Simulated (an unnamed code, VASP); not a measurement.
TaF3: VASP beside the unnamed code

```
Ta F
1.0
     3.90120    0.00000    0.00000
     0.00000    3.90120    0.00000
     0.00000    0.00000    3.90120
Ta F
1 3
Direct
  0.99698 0.99995 0.00151
  0.51534 0.00235 0.00290
  0.98739 0.49087 0.98206
  0.02604 0.00729 0.50065
```

Alike in both runs: task single point; functional PBE; k mesh 3 × 3 × 3; no spin polarisation.

|  | VASP | unnamed code |
| --- | --- | --- |
| version | VASP 6.6.1 | unnamed code |
| potentials or method | VASP PAW PBE potentials, release 64 (Ta_pv, F) | plane waves, PAW |
| plane-wave cutoff (eV) | 600 | 420 |
| occupations | fermi-dirac, width 0.1 eV | fermi-dirac |
| valence electrons in the cell | 32 | 34 |

|  | VASP | unnamed code | unnamed code less VASP |
| --- | --- | --- | --- |
| rms of the force components (eV/Å) | 1.226 | 1.174 | -0.0528 |

Atom by atom the forces differ by 0.053 eV/Å (rms over components). VASP's potentials hold 32 valence electrons a cell and the unnamed code's 34, so a difference there can come from the potentials and not from the codes.

The k mesh is coarse, so the values compare programs but aren't converged. Spin-orbit coupling is off throughout.
